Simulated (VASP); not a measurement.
A run of VASP 6.6.1:

The input INCAR:

```
  PREC = Accurate
  ENCUT = 520
  EDIFF = 1E-6
  ISMEAR = -1
  SIGMA = 0.01
  LREAL = False
  LASPH = True
  NELM = 120
  ALGO = Normal
  ISIF = 2
  LWAVE = False
  LCHARG = True
  GGA = CA
  LELF = True
  LVHAR = True
  NBANDS = 80
  NELECT = 120.0
  GGA_COMPAT = False
```

KPOINTS

```
Automatic mesh
0
Gamma
  1 1 1
  0.25 0.25 0.25
```

The input POSCAR:

```
Si4N5
1.0
    7.6639217100      0.0000000000      0.0000000000
   -3.8319608600      6.6371509000      0.0000000000
    0.0000000000      0.0000000000      5.8525451500
Si N
12 15
Direct
    0.2480452400      0.8459448100      0.3746362400
    0.4218327800      0.2288937500      0.0951838300
    0.8252160800      0.5913591200      0.1223448900
    0.1082303100      0.4688379900      0.3732146800
    0.5933501600      0.7625470000      0.3723925200
    0.7717102300      0.1604748200      0.1244639900
    0.2245430900      0.8238146500      0.8746898300
    0.4242373700      0.2306728500      0.6584514900
    0.8254658100      0.5905141200      0.6274688800
    0.1733165600      0.4139285400      0.8738312000
    0.5933073900      0.7617437700      0.8728421900
    0.7721709400      0.1604891900      0.6242994100
    0.3370845600      0.6796994800      0.3717235000
    0.6694848000      0.3274609900      0.1300554400
    0.9813958100      0.6405101400      0.3754435600
    0.2881759500      0.9770186400      0.1244913600
    0.6652361300      0.6884983300      0.1259649600
    0.0309338800      0.3323487900      0.1246632800
    0.6997800300      0.0226579000      0.3741387400
    0.3338967500      0.6733750300      0.8707520800
    0.6716428100      0.3275778900      0.6242385200
    0.9667652600      0.6630639400      0.8751235500
    0.2889049600      0.9787008000      0.6250265800
    0.6622825600      0.6849401900      0.6192026100
    0.3360448900      0.3127704400      0.8771176900
    0.0324849700      0.3307426900      0.6214233600
    0.7030809000      0.0231405300      0.8738315300
```

Potentials or basis: VASP PAW LDA potentials, release 64 (Si, N).

Launch:

```sh
$ cat potpaw_LDA.64/Si/POTCAR potpaw_LDA.64/N/POTCAR > POTCAR
$ mpirun -np 1 vasp_std > vasp.out
```

Hardware: 1 thread of Intel Xeon 8481C (shared host).

**Question.** How long does it take, and how much memory?

**Answer.** Wall time 5.7 min on 1 thread of Intel Xeon 8481C, with other jobs on the host, peak memory 0.36 GiB. Counts: scf iterations 15, k points 6.
